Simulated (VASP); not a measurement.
A run of VASP 6.6.1 is set up as follows.

The input INCAR:

```
SYSTEM = SnO2
  PREC = Accurate
  ENCUT = 520
  EDIFF = 1E-6
  ISMEAR = 0
  SIGMA = 0.05
  LREAL = .False.
  LASPH = .True.
  NELM = 60
  ALGO = Normal
  ISIF = 2
  LWAVE = .False.
  LCHARG = .False.
  GGA = PE
  IVDW = 12
  NBANDS = 35
```

Contents of KPOINTS:

```
regular mesh
0
Gamma
  12 12 4
  0 0 0
```

Contents of POSCAR:

```
SnO2
1.0
    3.1310085445      0.0000000000      0.0000000000
   -1.5655042722      2.7115329390      0.0000000000
    0.0000000000      0.0000000000     10.0782601327
Sn O
2 4
Direct
   -0.1299952337      0.0000000000      0.5000000000
    0.1299952337      0.0000000000      0.0000000000
    0.5350373549      0.3333333333      0.4018520904
    0.7982959785      0.3333333333      0.0981479096
    0.2017040215      0.6666666667      0.5981479096
    0.4649626451      0.6666666667      0.9018520904
```

Potentials or basis: VASP PAW PBE potentials, release 64 (Sn_d, O).

Command:

```console
$ cat potpaw_PBE.64/Sn_d/POTCAR potpaw_PBE.64/O/POTCAR > POTCAR
$ mpirun -np 1 vasp_std > vasp.out
```

Task: Estimate the pressure.

Result: 12.9 GPa.

Task: What does it give for the band gap on the k mesh?

Result: 2.64 eV (least direct gap 3.08 eV).

Task: Predict the dispersion energy per atom.

Result: -0.178 eV.

Task: Predict the largest force.

Result: 1.050 eV/Å.

Stress tensor (GPa, compression positive):
```
16.13  0.00  0.00
 0.00 15.87  0.00
 0.00  0.00  6.83
```

Caveat: the cell differs from its parent crystal (atoms displaced along a vibrational mode, the cell strained); the stress differs along the axes, from 7 to 16 GPa; spin-orbit coupling is left out, which moves the levels of the heavy elements; forces of over 1 eV/Å act on the atoms, so gaps and moduli don't describe the material at rest. A k mesh can miss the band edges.

The PBE+D3(BJ) single point behind this (6 atoms in its input) took 5.2 min on one MPI rank of AMD EPYC 7R32 (Zen 2). The host was shared with other jobs, which can slow a run.
